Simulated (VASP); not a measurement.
Ge:

```xyz
4
Lattice="3.9840 0.0000 0.0000 0.0000 5.6343 0.0000 0.0000 0.0000 4.1475" Properties=species:S:1:pos:R:3 pbc="T T T"
Ge    0.0000    0.0000    0.0000
Ge    1.9920    1.4086    0.0000
Ge    1.9920    2.8171    2.0738
Ge    0.0000    4.2257    2.0738
```

Base run:

| Quantity | Value |
| --- | --- |
| Program | VASP 6.6.1 |
| Functional | PBE |
| Potentials or basis | VASP PAW PBE potentials, release 64 (Ge_d) |
| Cutoff | 500 eV |
| k mesh | 10 × 8 × 10 |
| Occupations | gaussian, width 0.1 eV |
| Spin | no spin polarisation |

Its results: band gap on the k mesh zero (bands 28 and 29 overlap by 0.04 eV); pressure 1.7 GPa; largest force 0.337 eV/Å.

Question: The run is repeated on the same cell with these changes: k mesh from 10 × 8 × 10 to 4 × 4 × 4. What comes out?

Answer: Band gap on the k mesh zero (bands 28 and 29 overlap by 0.04 eV); pressure 2.2 GPa; largest force 0.371 eV/Å.

Caveats: some runs use coarse meshes; semilocal functionals underestimate gaps, and a narrow one can read as zero; the stress differs along the axes, from -2 to 4 GPa (at least some runs).

Timing: of two timed runs behind this (PBE single point; inputs of 4 atoms), the shorter took 42 s of wall time and the longer 3.4 min, on one MPI rank of virtual AMD Turin. Launch command: `mpirun -np 1 vasp_std > vasp.out`. The hosts were shared, so the times are rough.
